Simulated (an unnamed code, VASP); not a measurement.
# Two plane-wave programs on CsBr

```
Cs Br
1.0
     4.38931    0.00000    0.00000
     0.00000    4.38931    0.00000
     0.00000    0.00000    4.38931
Cs Br
1 1
Direct
  0.00000 0.00000 0.00000
  0.50000 0.50000 0.50000
```

Alike in both runs: task single point; functional r2SCAN; k mesh 6 × 6 × 6; occupations gaussian, width 0.02 eV; no spin polarisation.

|  | VASP | unnamed code |
| --- | --- | --- |
| version | VASP 6.6.1 | unnamed code |
| potentials or method | VASP PAW PBE potentials, release 64 (Cs_sv, Br), cutoff 550 eV | scalar-relativistic, plane waves, PAW |
| valence electrons in the cell | 16 | 16 |

```csv
,VASP,unnamed code,unnamed code less VASP
gap on the k mesh at the Fermi level (eV),4.98,5.00,+0.015
least direct gap on the mesh (eV),5.00,5.02,+0.012
pressure (GPa),-0.6,-0.6,-0.03
```

VASP's potentials were made for PBE, not for r2SCAN. The functional is the same, so the differences come from potentials, cutoffs and numerics.

Neither program's run includes spin-orbit coupling.

Time and hardware:

- unnamed code: 16 s of wall time on 1 thread of an Intel Xeon Platinum 8488C (Sapphire Rapids), started by `dft run input.yaml --threads 1 --pin off --max-ram 2560MiB --backend cpu --events-out ev --progress --plain --runs-dir out`.

Each run was timed once on a shared host, so it is rough. A run may also have computed things that aren't shown. The unnamed code was a development build. These times show the scale of the cost.
